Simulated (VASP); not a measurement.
Crystal: KCdCO3F.

```
K Cd C O F
1.0
     5.13240    0.00000    0.00000
    -2.56620    4.44479    0.00000
     0.00000    0.00000    4.43240
K Cd C O F
1 1 1 3 1
Direct
  0.00000 0.00000 0.00000
  0.66667 0.33333 0.50000
  0.33333 0.66667 0.50000
  0.19250 0.38500 0.50000
  0.19250 0.80750 0.50000
  0.61500 0.80750 0.50000
  0.66667 0.33333 0.00000
```

```yaml
Program: VASP 6.6.1
Task: relaxation of cell and atoms
Functional: PBE
Potentials_or_basis: VASP PAW PBE potentials, release 64 (K_sv, Cd_sv_GW, C, O, F)
Cutoff: 700 eV
k_mesh: 6 × 6 × 4
Occupations: gaussian, width 0.1 eV
Spin: no spin polarisation
```

At the start: pressure 6.5 GPa; volume 14.44 Å³/atom.

**Question.** How do energy, volume and symmetry change on relaxing?

**Answer.** Over 7 steps the energy falls by 31.8 meV/atom and the volume is 14.54 Å³/atom (+0.6 %); space group P-6m2 (No. 187, to 0.1 Å) before and after.

Step by step:
| step | energy change (eV) | largest force (eV/Å) | pressure (GPa) | volume (Å³) |
| --- | --- | --- | --- | --- |
| 1 | 0.0000 | 3.4409 | 6.48 | 101.11 |
| 2 | 1.9167 | 6.4967 | -14.36 | 109.86 |
| 3 | -0.2131 | 0.3470 | -1.04 | 102.93 |
| 4 | -0.2168 | 0.0316 | -0.39 | 102.73 |
| 5 | -0.2170 | 0.0591 | -0.21 | 102.67 |
| 6 | -0.2195 | 0.0504 | -0.11 | 102.45 |
| 7 | -0.2228 | 0.0245 | 0.23 | 101.77 |

Final structure:
```
CELL_PARAMETERS angstrom
5.12628 0.00000 0.00000
-2.56314 4.43949 0.00000
0.00000 0.00000 4.47170
ATOMIC_POSITIONS crystal
K 0.00000 0.00000 0.00000
Cd 0.66667 0.33333 0.50000
C 0.33333 0.66667 0.50000
O 0.18735 0.37470 0.50000
O 0.18735 0.81265 0.50000
O 0.62530 0.81265 0.50000
F 0.66667 0.33333 0.00000
```

Caveat: the relaxation stopped at a loose force limit of 0.05 eV/Å, so its end isn't a converged minimum.

Time and hardware: the PBE cell relaxation behind this (7 atoms in its input) took 12 min on one MPI rank of Intel Xeon Platinum 8259CL (Skylake/Cascade Lake). Command: `mpirun -np 1 vasp_std > vasp.out`. The host was shared, so the time is rough.
